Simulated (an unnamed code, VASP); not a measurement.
## Two plane-wave programs on MoS2

```
Mo S
1.0
     2.99283    0.00000    0.00000
    -1.49642    2.59187    0.00000
     0.00000    0.00000   13.85142
Mo S
2 4
Direct
  0.33333 0.66667 0.25000
  0.66667 0.33333 0.75000
  0.33333 0.66667 0.62599
  0.66667 0.33333 0.12599
  0.33333 0.66667 0.87401
  0.66667 0.33333 0.37401
```

Alike in both runs: task single point; functional PBEsol; k mesh 12 × 12 × 4; no spin polarisation.

```csv
,VASP,unnamed code
version,VASP 6.6.1,unnamed code
potentials or method,"VASP PAW PBE potentials, release 64 (Mo_sv, S)","scalar-relativistic, plane waves, PAW"
plane-wave cutoff (eV),520,420
occupations,"methfessel-paxton of order 1, width 0.132 eV","cold, width 0.2 eV"
valence electrons in the cell,52,52
```

|  | VASP | unnamed code | unnamed code less VASP |
| --- | --- | --- | --- |
| gap on the k mesh at the Fermi level (eV) | 0.91 | 0.91 | -0.002 |
| least direct gap on the mesh (eV) | 1.55 | 1.54 | -0.005 |
| pressure (GPa) | -0.9 | -0.9 | -0.02 |
| traceless stress, the component that is largest in VASP (GPa) | -17.97 | -17.90 | +0.063 |
| rms of the force components (eV/Å) | 0.836 | 0.837 | +0.0005 |

VASP's potentials were made for PBE, not for PBEsol. Atom by atom the forces differ by 0.000 eV/Å (rms over components).

Cost of the runs:

|  | VASP | unnamed code |
| --- | --- | --- |
| wall time | not given | 5.4 s |
| run on | 1 core | 2 threads |
| processor | Intel Xeon 6975P-C (Granite Rapids) | AMD EPYC 7R43 (Zen 3) |
| launch command | `mpirun -np 1 vasp_std > vasp.out` | `dft run input.yaml --threads 2 --pin off --max-ram 4096MiB --backend cpu --events-out ev --progress --plain --runs-dir out` |

Each time is that of a single run on a shared host, so it is rough. A time includes anything else that the run computed. The unnamed code was a development build.
